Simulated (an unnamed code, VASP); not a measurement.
# One calculation of H, two programs

```xyz
4
Lattice="3.8401 0.0000 0.0000 -1.9201 3.3257 0.0000 0.0000 0.0000 5.0467" Properties=species:S:1:pos:R:3 pbc="T T T"
H     0.0000    2.2171    0.8907
H     1.9201    1.1086    3.4140
H     1.9201    1.1086    4.1559
H     0.0000    2.2171    1.6326
```

Alike in both runs: task relaxation of cell and atoms; functional r2SCAN; k mesh 9 × 9 × 6; occupations gaussian, width 0.02 eV; no spin polarisation.

|  | VASP | unnamed code |
| --- | --- | --- |
| version | VASP 6.6.1 | unnamed code |
| potentials or method | VASP PAW PBE potentials, release 64 (H_h) | scalar-relativistic, plane waves, PAW |
| plane-wave cutoff (eV) | 1350 | 500 |
| valence electrons in the cell | 4 | 4 |

The unnamed code gave:

```
gap on the k mesh at the Fermi level, each at its own relaxed structure (eV)  : 10.21
relaxed volume (Å³/atom)                                                      : 17.68
relaxed length of the cell vector where the two differ most in proportion (Å) : 5.433
```

Task: Which values does VASP return?

Result: gap on the k mesh at the Fermi level, each at its own relaxed structure (eV): 10.23; relaxed volume (Å³/atom): 19.41; relaxed length of the cell vector where the two differ most in proportion (Å): 5.771.

VASP's potentials were made for PBE, not for r2SCAN. One of these differences is far larger than is usual between the two programs; its cause wasn't traced.

Noted on VASP's run: the volume moved by over 15 %.

Time and hardware:

|  | VASP | unnamed code |
| --- | --- | --- |
| wall time | not given | 19 s |
| run on | 1 core | 1 thread |
| processor | Intel Xeon 6975P-C (Granite Rapids) | Arm Neoverse V2 |
| launch command | `mpirun -np 1 vasp_std > vasp.out` | `dft run input.yaml --threads 1 --pin off --max-ram 2560MiB --backend cpu --events-out ev --progress --plain --runs-dir out` |

Each time is that of a single run on a host shared with other jobs, which can slow it. The unnamed code's time covers its whole relaxation, of 7 steps. The unnamed code was a development build.
